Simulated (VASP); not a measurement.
Write the native input for VASP 6.6.1 that does the following.

```
Task                   : single point
Functional             : PBE
Potentials or basis    : VASP PAW PBE potentials, release 64 (Si, Mo_sv)
Cutoff                 : 500 eV
k mesh                 : 4 × 4 × 3
Occupations            : gaussian, width 0.2 eV
Spin                   : no spin polarisation
Dipole correction      : no
Further INCAR settings : ALGO = Normal; EDIFF = 1e-06; NBANDS = 48
```

The structure of Si2Mo5 lies in POSCAR:

```
Si2Mo5
1.0
    4.5216011796      0.0000000000      0.0000000000
    0.0000000000      4.6055640095      0.0000000000
    0.0000000000      0.0000000000      6.7717309486
Si Mo
2 5
Direct
    0.5000000000      0.0000000000      0.5000000000
    0.0000000000      0.0000000000      0.0000000000
    0.0000000000      0.0000000000      0.3311128071
    0.0000000000      0.0000000000      0.6688871929
    0.5000000000      0.5000000000      0.5000000000
    0.5000000000      0.0000000000      0.0000000000
    0.0000000000      0.5000000000      0.0000000000
```

The cell was generated, and may not be a known phase.

One way to write it, as run:

INCAR

```
SYSTEM = Si2Mo5
PREC = Accurate ; ENCUT = 500
EDIFF = 1E-6 ; ISMEAR = 0
SIGMA = 0.2 ; LREAL = .FALSE.
LASPH = .TRUE. ; NELM = 120
ALGO = Normal ; ISIF = 2
LWAVE = .FALSE. ; LCHARG = .TRUE.
GGA = PE ; LELF = .TRUE.
LVHAR = .TRUE. ; NBANDS = 48
GGA_COMPAT = .FALSE.
```

KPOINTS

```
Automatic mesh
0
G
  4 4 3
  0 0 0
```

Potentials or basis: VASP PAW PBE potentials, release 64 (Si, Mo_sv).

Launch:

```sh
$ cat potpaw_PBE.64/Si/POTCAR potpaw_PBE.64/Mo_sv/POTCAR > POTCAR
$ mpirun -np 1 vasp_std > vasp.out
```

It gave:

```yaml
Pressure: 0.2 GPa
Largest_force: 0.113 eV/Å
Band_gap_on_the_k_mesh: zero (bands 39 and 40 overlap by 0.37 eV)
```

It took 2.1 min on 1 thread of Intel Xeon 8481C, on a shared host, peak memory 0.28 GiB.
